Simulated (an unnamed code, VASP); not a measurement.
## Al2GaN3: VASP beside the unnamed code

INCAR

```
ALGO = Normal
EDIFF = 1E-6
EDIFFG = -0.04
ENCUT = 600
GGA = PE
IBRION = 2
ISIF = 3
ISMEAR = 0
LASPH = True
LCHARG = False
LREAL = False
LWAVE = False
NELM = 80
NSW = 90
PREC = Accurate
SIGMA = 0.1
```

Contents of KPOINTS:

```
k-points
0
Gamma
  6 6 2
```

The input POSCAR:

```
Al2GaN3
1.0
    3.3624368600      0.0000000000      0.0000000000
   -1.6812184300      2.9119557400      0.0000000000
    0.0000000000      0.0000000000      8.2362545900
Al Ga N
2 1 3
Direct
    0.0000000000      0.0000000000      0.0000000000
    0.3333333300      0.6666666700      0.6666666700
    0.6666666700      0.3333333300      0.3333333300
    0.6666666700      0.3333333300      0.0833333300
    0.3333333300      0.6666666700      0.4166666700
    0.0000000000      0.0000000000      0.7500000000
```

Input for the unnamed code:

```yaml
crystal:
  lattice:
    - [3.36243686, 0.0, 0.0]
    - [-1.68121843, 2.91195574, 0.0]
    - [0.0, 0.0, 8.23625459]
  atoms:
    - { symbol: Al, position: [0.0, 0.0, 0.0] }
    - { symbol: Al, position: [0.33333333, 0.66666667, 0.66666667] }
    - { symbol: Ga, position: [0.66666667, 0.33333333, 0.33333333] }
    - { symbol: "N", position: [0.66666667, 0.33333333, 0.08333333] }
    - { symbol: "N", position: [0.33333333, 0.66666667, 0.41666667] }
    - { symbol: "N", position: [0.0, 0.0, 0.75] }
basis:
  ecutwfc: 420
kpoints:
  mp_grid: { grid: [6, 6, 2] }
hamiltonian:
  xc: pbe
scf:
  occupations: { method: gaussian, width: 0.1 }
  lower_state_search: "off"
output:
  forces: true
  stress: true
  eigenvalues: true
relax:
  adjacent_minimum: "off"
  f_tol: 0.04
  max_steps: 70
  cell: { stress_tol: 0.4 }
```

Alike in both runs: task relaxation of cell and atoms; functional PBE; k mesh 6 × 6 × 2; occupations gaussian, width 0.1 eV; no spin polarisation.

|  | VASP | unnamed code |
| --- | --- | --- |
| version | VASP 6.6.1 | unnamed code |
| potentials or method | VASP PAW PBE potentials, release 64 (Al, Ga_d, N), cutoff 600 eV | scalar-relativistic, plane waves, PAW |
| valence electrons in the cell | 34 | 34 |

```csv
,VASP,unnamed code,unnamed code less VASP
"gap on the k mesh at the Fermi level, each at its own relaxed structure (eV)",2.83,2.82,-0.019
relaxed volume (Å³/atom),11.01,11.03,+0.013
relaxed cell length with the largest relative difference (Å),3.146,3.148,+0.0015
```

Noted on VASP's run: the volume moved by over 15 %.

How long it took:

|  | VASP | unnamed code |
| --- | --- | --- |
| wall time | not given | 24 s |
| run on | 1 core | 1 thread |
| processor | AMD EPYC 7R13 | Arm Neoverse V1 |
| launch command | `mpirun -np 1 vasp_std > vasp.out` | `dft run input.yaml --threads 1 --pin off --max-ram 2560MiB --backend cpu --events-out ev --progress --plain --runs-dir out` |

Each run was timed once on a shared host, so it is rough. The unnamed code's time covers its whole relaxation, of 8 steps. The unnamed code was a development build.
